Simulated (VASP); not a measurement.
# Ni2Ge (P6_3/mmc) in VASP: further runs

Ni2Ge is run at these levels: PBEsol; tasks: single point.

All numbers are computed with VASP 6.6.1; they aren't measurements. Logs are shortened: lines on timing, memory, paths and dates and some standing lists are left out, and cuts for length are marked.

## Step 1: The cell of the first run

Symmetry: P6_3/mmc, No. 194, hexagonal system. Conventional cell: a = 3.853 Å, b = 3.853 Å, c = 4.864 Å, α = 90.00°, β = 90.00°, γ = 120.00°. Within 2.9 Å of Ni (site symmetry -6m2) lie 5 Ge at 2.22 to 2.43 Å and 6 Ni at 2.54 Å. Ni (site symmetry -3m) has 8 Ni at 2.43 to 2.54 Å and 6 Ge at 2.54 Å within 3.2 Å. Ge (site symmetry -6m2) has 11 Ni at 2.22 to 2.54 Å within 2.9 Å.

## Step 2: Single point, PBEsol (equal strain along all axes, cell held: -3.0 %)

Input file INCAR:

```
PREC = Accurate
ENCUT = 520
EDIFF = 1E-6
ISMEAR = 0
SIGMA = 0.1
LREAL = F
LASPH = T
NELM = 100
ALGO = Fast
ISIF = 2
LWAVE = F
LCHARG = T
GGA = PS
LELF = T
LVHAR = T
NBANDS = 43
```

Input file KPOINTS:

```
regular mesh
0
Gamma
  12 12 8
```

Input file POSCAR:

```
Ni2Ge
1.0
    3.8528039550      0.0000000000      0.0000000000
   -1.9264019775      3.3366261008      0.0000000000
    0.0000000000      0.0000000000      4.8636376462
Ni Ge
4 2
Direct
    0.6666666667      0.3333333333      0.2500000000
    0.3333333333      0.6666666667      0.7500000000
    0.0000000000      0.0000000000      0.0000000000
    0.0000000000      0.0000000000      0.5000000000
    0.6666666667      0.3333333333      0.7500000000
    0.3333333333      0.6666666667      0.2500000000
```

Potentials or basis: VASP PAW PBE potentials, release 64 (Ni, Ge_d).

Run with:

```sh
$ cat potpaw_PBE.64/Ni/POTCAR potpaw_PBE.64/Ge_d/POTCAR > POTCAR
$ mpirun -np 1 vasp_std > vasp.out
```

OUTCAR:

```text
PREC = Accurate
   ENCUT = 520
   EDIFF = 1E-6
   ISMEAR = 0
   LREAL = F
   LASPH = T
   NELM = 100
   ISIF = 2
   GGA = PS

 ion  position               nearest neighbor table
   1  0.667  0.333  0.250-   6 2.22   6 2.22   6 2.22   5 2.43   5 2.43   3 2.54   4 2.54   3 2.54
                             4 2.54   3 2.54   4 2.54
   2  0.333  0.667  0.750-   5 2.22   5 2.22   5 2.22   6 2.43   6 2.43   3 2.54   4 2.54   4 2.54
                             3 2.54   4 2.54   3 2.54
   3  0.000  0.000  0.000-   4 2.43   4 2.43   1 2.54   5 2.54   6 2.54   2 2.54   2 2.54   6 2.54
                             1 2.54   5 2.54   1 2.54   5 2.54   2 2.54   6 2.54
   4  0.000  0.000  0.500-   3 2.43   3 2.43   1 2.54   5 2.54   6 2.54   2 2.54   2 2.54   6 2.54
                             1 2.54   5 2.54   1 2.54   5 2.54   2 2.54   6 2.54
   5  0.667  0.333  0.750-   2 2.22   2 2.22   2 2.22   1 2.43   1 2.43   3 2.54   4 2.54   3 2.54
                             4 2.54   3 2.54   4 2.54
   6  0.333  0.667  0.250-   1 2.22   1 2.22   1 2.22   2 2.43   2 2.43   3 2.54   4 2.54   4 2.54
                             3 2.54   4 2.54   3 2.54

  LATTYP: Found a hexagonal cell.
 ALAT       =     3.8528039550
 C/A-ratio  =     1.2623631264

  Lattice vectors:

 A1 = (   3.8528039550,   0.0000000000,   0.0000000000)
 A2 = (  -1.9264019775,   3.3366261008,   0.0000000000)
 A3 = (   0.0000000000,   0.0000000000,   4.8636376462)

Analysis of symmetry for initial positions (statically):
=====================================================================
 Subroutine PRICEL returns:
 Original cell was already a primitive cell.

 Routine SETGRP: Setting up the symmetry group for a
 hexagonal supercell.

 Subroutine GETGRP returns: Found 24 space group operations
 (whereof 12 operations were pure point group operations)
 out of a pool of 24 trial point group operations.

The static configuration has the point symmetry D_3d.
 The point group associated with its full space group is D_6h.

Analysis of symmetry for dynamics (positions and initial velocities):
=====================================================================
 Subroutine PRICEL returns:
 Original cell was already a primitive cell.

 Routine SETGRP: Setting up the symmetry group for a
 hexagonal supercell.

 Subroutine GETGRP returns: Found 24 space group operations
 (whereof 12 operations were pure point group operations)
 out of a pool of 24 trial point group operations.

The dynamic configuration has the point symmetry D_3d.
 The point group associated with its full space group is D_6h.

 Subroutine INISYM returns: Found 24 space group operations
 (whereof 12 operations are pure point group operations),
 and found     1 'primitive' translations

----------------------------------------------------------------------------------------

                                     Primitive cell

  volume of cell :      62.5238

  direct lattice vectors                    reciprocal lattice vectors
     3.852803955  0.000000000  0.000000000     0.259551229  0.149851972  0.000000000
    -1.926401978  3.336626101  0.000000000     0.000000000  0.299703943  0.000000000
     0.000000000  0.000000000  4.863637646     0.000000000  0.000000000  0.205607422

  length of vectors
     3.852803955  3.852803955  4.863637646     0.299703943  0.299703943  0.205607422

  position of ions in fractional coordinates (direct lattice)
     0.666666667  0.333333333  0.250000000
     0.333333333  0.666666667  0.750000000
     0.000000000  0.000000000  0.000000000
     0.000000000  0.000000000  0.500000000
     0.666666667  0.333333333  0.750000000
     0.333333333  0.666666667  0.250000000

  ion indices of the primitive-cell ions
   primitive index   ion index
                 1           1
                 2           2
                 3           3
                 4           4
                 5           5
                 6           6

----------------------------------------------------------------------------------------

 KPOINTS: regular mesh

Automatic generation of k-mesh.
 Grid dimensions read from file:
 generate k-points for:   12   12    8

 Generating k-lattice:

  Cartesian coordinates                     Fractional coordinates (reciprocal lattice)
     0.021629269  0.012487664  0.000000000     0.083333333  0.000000000  0.000000000
     0.000000000  0.024975329  0.000000000     0.000000000  0.083333333  0.000000000
     0.000000000  0.000000000  0.025700928     0.000000000  0.000000000  0.125000000

  Length of vectors
     0.024975329  0.024975329  0.025700928

  Shift w.r.t. Gamma in fractional coordinates (k-lattice)
     0.000000000  0.000000000  0.000000000

 Subroutine IBZKPT returns following result:
 ===========================================

 Found     95 irreducible k-points:

 Following reciprocal coordinates:
            Coordinates               Weight
  0.000000  0.000000  0.000000      1.000000
[... 41 lines left out ...]
     AMIX_MAG =   1.60;   BMIX_MAG =  1.00
  volume/ion in A,a.u.               =      10.42        70.32
  Fermi-wavevector in a.u.,A,eV,Ry     =   1.683563  3.181472 38.564118  2.834383
  Thomas-Fermi vector in A             =   2.766741
   LORBIT       =      0    0 simple, 1 ext, 2 COOP (PROOUT), +10 PAW based schemes
   GGA     = PS    functional components
   LHFCALC =     F    Hartree Fock is set to
   AEXX    =    0.0000 exact exchange contribution
   IVDW    =     0    specifies the selected vdW correction
   LEPSILON=     F    determine dielectric tensor
   LRPA    =     F    only Hartree local field effects (RPA)
 non-spin polarized calculation
 RMM-DIIS sequential band-by-band and
 Gauss-broadening in eV      SIGMA  =   0.10
  energy-cutoff  :      520.00
  volume of cell :       62.52
 maximum number of plane-waves:      1702
 NGX is ok and might be reduce to    30

 number of electron      67.9999930 magnetization

 Free energy of the ion-electron system (eV)
  ---------------------------------------------------
  ext. energy  EPLUGINS =         0.00000000
  ---------------------------------------------------
  free energy    TOTEN  =       -36.07347323 eV

  energy without entropy =      -36.05640626  energy(sigma->0) =      -36.06493974

 E-fermi :  11.7330     XC(G=0): -14.0560

 val. band max:       11.7316249478   @ k =   0.2500  -0.0000   0.0000
 cond. band min:      11.7348355945   @ k =   0.3333  -0.0000   0.2500
 fundamental gap:      0.0032106467
 Fermi energy:        11.7329676865

 k-point     1 :       0.0000    0.0000    0.0000
  band No.  band energies     occupation
      1     -13.1735      2.00000
      2     -13.1611      2.00000
      3     -13.1393      2.00000
      4     -13.1393      2.00000
      5     -13.1024      2.00000
      6     -13.1024      2.00000
[... 35 lines left out ...]
     42      16.9116      0.00000
     43      20.7841      0.00000

 k-point     2 :       0.0833    0.0000    0.0000
  band No.  band energies     occupation
      1     -13.1730      2.00000
      2     -13.1608      2.00000
      3     -13.1397      2.00000
      4     -13.1387      2.00000
      5     -13.1037      2.00000
      6     -13.1030      2.00000
[... 35 lines left out ...]
     42      17.6000      0.00000
     43      20.3319      0.00000

 k-point     3 :       0.1667   -0.0000    0.0000
  band No.  band energies     occupation
      1     -13.1718      2.00000
      2     -13.1600      2.00000
      3     -13.1409      2.00000
      4     -13.1374      2.00000
      5     -13.1063      2.00000
      6     -13.1032      2.00000
[... 35 lines left out ...]
     42      19.2722      0.00000
     43      19.3129      0.00000

 k-point     4 :       0.2500   -0.0000    0.0000
  band No.  band energies     occupation
      1     -13.1699      2.00000
      2     -13.1590      2.00000
      3     -13.1425      2.00000
      4     -13.1361      2.00000
      5     -13.1094      2.00000
      6     -13.1028      2.00000
[... 863 lines left out ...]
     42      18.8514      0.00000
     43      19.4312      0.00000

 k-point    23 :       0.2500   -0.0000    0.1250
  band No.  band energies     occupation
      1     -13.1688      2.00000
      2     -13.1588      2.00000
      3     -13.1411      2.00000
      4     -13.1352      2.00000
      5     -13.1084      2.00000
      6     -13.1052      2.00000
[... 35 lines left out ...]
     42      19.1171      0.00000
     43      20.2715      0.00000

 k-point    24 :       0.3333   -0.0000    0.1250
  band No.  band energies     occupation
      1     -13.1669      2.00000
      2     -13.1582      2.00000
      3     -13.1423      2.00000
      4     -13.1342      2.00000
      5     -13.1115      2.00000
      6     -13.1053      2.00000
[... 35 lines left out ...]
     42      19.7052      0.00000
     43      21.1218      0.00000

 [... further k-points ...]
[... 5 lines left out ...]
  --------------------------------------------------------------------------------------
  -------------------------------------------------------------------------------------
  Total        9.5654579      9.5654579      8.1396587     -0.0000000     -0.0000000      0.0000000
  in kB      245.1154485    245.1154485    208.5792548     -0.0000000     -0.0000000      0.0000000
  external PRESSURE =     232.9367173 kB  Pullay stress =       0.0000000 kB

 VOLUME and BASIS-vectors are now :
 -----------------------------------------------------------------------------
  energy-cutoff  :      520.00
  volume of cell :       62.52
      direct lattice vectors                 reciprocal lattice vectors
     3.852803955  0.000000000  0.000000000     0.259551229  0.149851972  0.000000000
    -1.926401978  3.336626101  0.000000000     0.000000000  0.299703943  0.000000000
     0.000000000  0.000000000  4.863637646     0.000000000  0.000000000  0.205607422

 POSITION                                       TOTAL-FORCE (eV/Angst)
 -----------------------------------------------------------------------------------
      1.92640      1.11221      1.21591        -0.000000      0.000000      0.000000
     -0.00000      2.22442      3.64773        -0.000000     -0.000000      0.000000
      0.00000      0.00000      0.00000         0.000000      0.000000      0.000000
      0.00000      0.00000      2.43182         0.000000      0.000000      0.000000
      1.92640      1.11221      3.64773         0.000000     -0.000000      0.000000
     -0.00000      2.22442      1.21591         0.000000      0.000000      0.000000
 -----------------------------------------------------------------------------------
    total drift:                               -0.000000      0.000000      0.000000

  FREE ENERGIE OF THE ION-ELECTRON SYSTEM (eV)
  ---------------------------------------------------
  free  energy   TOTEN  =       -36.0734732309 eV

  energy  without entropy=      -36.0564062581  energy(sigma->0) =      -36.06493974
```

Wall time 3.5 min (1 thread of Intel Xeon Platinum 8488C (Sapphire Rapids), shared host); peak memory 0.32 GiB.

Results:

```yaml
Free_energy: -36.0735 eV
Pressure: 23.3 GPa
Band_gap_on_the_k_mesh: zero (bands 34 and 35 overlap by 3.26 eV)
```

Caveat: the cell differs from its parent crystal (equal strain along all axes, cell held: -3.0 %); the cell stands under pressure; the PAW data sets were made with another functional, which shifts forces and pressure a little.

## Step 3: Single point, PBEsol (equal strain along all axes, cell held: -2.0 %)

Input file INCAR:

```
SYSTEM = Ni2Ge
  ALGO = Fast
  EDIFF = 1E-6
  ENCUT = 520
  GGA = PS
  ISIF = 2
  ISMEAR = 0
  LASPH = .TRUE.
  LCHARG = .TRUE.
  LELF = .TRUE.
  LREAL = .FALSE.
  LVHAR = .TRUE.
  LWAVE = .FALSE.
  NBANDS = 43
  NELM = 60
  PREC = Accurate
  SIGMA = 0.1
```

Input file KPOINTS:

```
k-points
0
G
  12 12 8
  0 0 0
```

Changes to POSCAR since step 2:

```diff
@@ -2,5 +2,5 @@
 1.0
-    3.8528039550      0.0000000000      0.0000000000
-   -1.9264019775      3.3366261008      0.0000000000
-    0.0000000000      0.0000000000      4.8636376462
+    3.8925235834      0.0000000000      0.0000000000
+   -1.9462617917      3.3710243080      0.0000000000
+    0.0000000000      0.0000000000      4.9137782405
 Ni Ge
```

Potentials or basis: VASP PAW PBE potentials, release 64 (Ni, Ge_d).

Run with:

```sh
$ cat potpaw_PBE.64/Ni/POTCAR potpaw_PBE.64/Ge_d/POTCAR > POTCAR
$ mpirun -np 1 vasp_std > vasp.out
```

It took 3.8 min on 1 thread of Intel Xeon Platinum 8488C (Sapphire Rapids), shared host; peak memory 0.33 GiB.

It converged, with:

```
Free energy            : -36.3041 eV
Pressure               : 14.4 GPa
Band gap on the k mesh : zero (bands 34 and 35 overlap by 3.09 eV)
```

Stress tensor (GPa, compression positive):
```
15.18  0.00  0.00
 0.00 15.18  0.00
 0.00  0.00 12.86
```

Levels at points of the mesh, in eV from the Fermi level:
```
           k point  band 30  band 31  band 32  band 33  band 34  band 35  band 36  band 37  band 38  band 39
(0.00, 0.00, 0.00)    -1.16    -0.65    -0.65     0.15     2.46     2.90     2.90     3.03     3.03     3.32
(0.50, 0.00, 0.00)    -1.45    -1.33    -1.28    -1.09    -0.71    -0.56     0.87     1.88     3.30     3.80
(0.00, 0.00, 0.50)    -1.24    -1.24    -1.24     1.70     1.70     3.45     3.45     3.45     3.45     4.63
(0.50, 0.00, 0.50)    -1.64    -1.32    -1.32    -0.93    -0.93     0.95     0.95     2.81     2.81     6.43
```

Caveat: the cell differs from its parent crystal (equal strain along all axes, cell held: -2.0 %); the cell stands under pressure; the PAW data sets were made with another functional, which shifts forces and pressure a little.

## Step 4: Single point, PBEsol (equal strain along all axes, cell held: -1.0 %)

Input file INCAR:

```
PREC = Accurate ; ENCUT = 520
EDIFF = 1E-6 ; ISMEAR = 0
SIGMA = 0.1 ; LREAL = False
LASPH = True ; NELM = 60
ALGO = Fast ; ISIF = 2
LWAVE = False ; LCHARG = True
GGA = PS ; LELF = True
LVHAR = True ; NBANDS = 43
```

Input file KPOINTS:

```
Automatic mesh
0
Gamma
  12 12 8
```

Changes to POSCAR since step 3:

```diff
@@ -2,5 +2,5 @@
 1.0
-    3.8925235834      0.0000000000      0.0000000000
-   -1.9462617917      3.3710243080      0.0000000000
-    0.0000000000      0.0000000000      4.9137782405
+    3.9322432118      0.0000000000      0.0000000000
+   -1.9661216059      3.4054225152      0.0000000000
+    0.0000000000      0.0000000000      4.9639188348
 Ni Ge
```

Run with:

```sh
$ cat potpaw_PBE.64/Ni/POTCAR potpaw_PBE.64/Ge_d/POTCAR > POTCAR
$ mpirun -np 1 vasp_std > vasp.out
```

Wall time 3.8 min (1 thread of Intel Xeon Platinum 8488C (Sapphire Rapids), shared host); peak memory 0.33 GiB.

Results (log left out):

| Quantity | Value |
| --- | --- |
| Free energy | -36.4366 eV |
| Pressure | 6.7 GPa |
| Band gap on the k mesh | zero (bands 34 and 35 overlap by 2.93 eV) |

Stress tensor (GPa, compression positive):
```
7.08 0.00 0.00
0.00 7.08 0.00
0.00 0.00 5.95
```

Levels at points of the mesh, in eV from the Fermi level:
```csv
k point,band 30,band 31,band 32,band 33,band 34,band 35,band 36,band 37,band 38,band 39
"(0.00, 0.00, 0.00)",-1.12,-0.63,-0.63,0.14,2.32,2.81,2.81,2.96,2.96,3.25
"(0.50, 0.00, 0.00)",-1.39,-1.27,-1.23,-1.04,-0.68,-0.54,0.78,1.82,3.18,3.68
"(0.00, 0.00, 0.50)",-1.19,-1.19,-1.19,1.56,1.56,3.35,3.35,3.35,3.35,4.53
"(0.50, 0.00, 0.50)",-1.57,-1.26,-1.26,-0.89,-0.89,0.93,0.93,2.67,2.67,6.26
```

Caveat: the cell differs from its parent crystal (equal strain along all axes, cell held: -1.0 %); the cell stands under pressure; the PAW data sets were made with another functional, which shifts forces and pressure a little. Spin polarisation is off, so any magnetic state and its effect on volume and gap are missing.

## Step 5: Single point, PBEsol (equal strain along all axes, cell held: +1.0 %)

Input file INCAR:

```
SYSTEM = Ni2Ge
PREC = Accurate
ENCUT = 520
EDIFF = 1E-6
ISMEAR = 0
SIGMA = 0.1
LREAL = .False.
LASPH = .True.
NELM = 80
ALGO = Fast
ISIF = 2
LWAVE = .False.
LCHARG = .False.
GGA = PS
NBANDS = 43
```

Input file KPOINTS:

```
regular mesh
0
Gamma
  12 12 8
  0 0 0
```

Changes to POSCAR since step 4:

```diff
@@ -2,5 +2,5 @@
 1.0
-    3.9322432118      0.0000000000      0.0000000000
-   -1.9661216059      3.4054225152      0.0000000000
-    0.0000000000      0.0000000000      4.9639188348
+    4.0116824686      0.0000000000      0.0000000000
+   -2.0058412343      3.4742189297      0.0000000000
+    0.0000000000      0.0000000000      5.0642000234
 Ni Ge
```

Run with:

```sh
$ cat potpaw_PBE.64/Ni/POTCAR potpaw_PBE.64/Ge_d/POTCAR > POTCAR
$ mpirun -np 1 vasp_std > vasp.out
```

It took 4.7 min on 1 thread of Intel Xeon Platinum 8488C (Sapphire Rapids), shared host; peak memory 0.34 GiB.

The run converged. Its results:

- Free energy: -36.4475 eV
- Pressure: -5.5 GPa
- Band gap on the k mesh: zero (bands 34 and 35 overlap by 2.64 eV)

Stress tensor (GPa, compression positive):
```
-5.80  0.00  0.00
 0.00 -5.80  0.00
 0.00  0.00 -5.01
```

Levels at points of the mesh, in eV from the Fermi level:
```tsv
k point	band 31	band 32	band 33	band 34	band 35	band 36	band 37	band 38
(0.00, 0.00, 0.00)	-0.58	-0.58	0.13	2.06	2.65	2.65	2.84	2.84
(0.50, 0.00, 0.00)	-1.16	-1.13	-0.94	-0.63	-0.50	0.60	1.72	2.95
(0.00, 0.00, 0.50)	-1.10	-1.10	1.31	1.31	3.16	3.16	3.16	3.16
(0.50, 0.00, 0.50)	-1.16	-1.16	-0.82	-0.82	0.88	0.88	2.43	2.43
```

Caveat: the cell differs from its parent crystal (equal strain along all axes, cell held: +1.0 %); the cell stands under tension; the PAW data sets were made with another functional, which shifts forces and pressure a little.

## Step 6: Overview

```csv
cell,gap on the mesh (eV),pressure (GPa)
"a = 3.853, b = 3.853, c = 4.864 Å, angles 90.0, 90.0, 120.0°, 6 atoms",none,23.3
"a = 3.893, b = 3.893, c = 4.914 Å, angles 90.0, 90.0, 120.0°, 6 atoms",none,14.4
"a = 3.932, b = 3.932, c = 4.964 Å, angles 90.0, 90.0, 120.0°, 6 atoms",none,6.7
"a = 4.012, b = 4.012, c = 5.064 Å, angles 90.0, 90.0, 120.0°, 6 atoms",none,-5.5
```

Alike in all rows: task single point; level PBEsol; potentials or basis VASP PAW PBE potentials, release 64 (Ni, Ge_d); no spin polarisation; k mesh 12 × 12 × 8; cutoff (eV) 520; smearing gaussian 0.1 eV.

Caveats: the PAW data sets were made with another functional, which shifts forces and pressure a little; the cell stands under pressure (at least some runs); the cell stands under tension (at least some runs).

Absolute energies hang on the potentials; compare differences alone.
